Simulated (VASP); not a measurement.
SnSe2, a slab with vacuum:

```
CELL_PARAMETERS angstrom
3.83519 0.00000 0.00000
-1.91760 3.32137 0.00000
0.00000 0.00000 30.06503
ATOMIC_POSITIONS crystal
Sn 0.00000 0.00000 0.29935
Se 0.33333 0.66667 0.35169
Se 0.66667 0.33333 0.24701
```

Base run:

```yaml
Program: VASP 6.6.1
Functional: PBE
Potentials_or_basis: VASP PAW PBE potentials, release 64 (Sn_d, Se)
Cutoff: 520 eV
k_mesh: 12 × 12 × 1
Occupations: fermi-dirac, width 0.02 eV
Spin: no spin polarisation
```

Its results: band gap on the k mesh 0.85 eV (least direct gap 1.16 eV); largest force 0.321 eV/Å.

Q: The run is repeated on the same cell with these changes: functional from PBE to r2SCAN; occupations from fermi-dirac, width 0.02 eV to gaussian, width 0.01 eV. What comes out?

A: Band gap on the k mesh 1.14 eV (least direct gap 1.46 eV); largest force 0.013 eV/Å.

Caveats: spin-orbit coupling is left out, which moves the levels of the heavy elements; the PAW data sets were made with another functional, which shifts forces and pressure a little (at least some runs).

A k mesh can miss the band edges.

Wall-clock times with 3 atoms in the input: PBE single point, 2.5 min; r2SCAN single point, 8.7 min. They ran on one MPI rank of Intel Xeon 6975P-C (Granite Rapids). Launch command: `mpirun -np 1 vasp_std > vasp.out`. The times give a sense of scale, and aren't a controlled comparison. The hosts were shared with other jobs, which can slow a run.
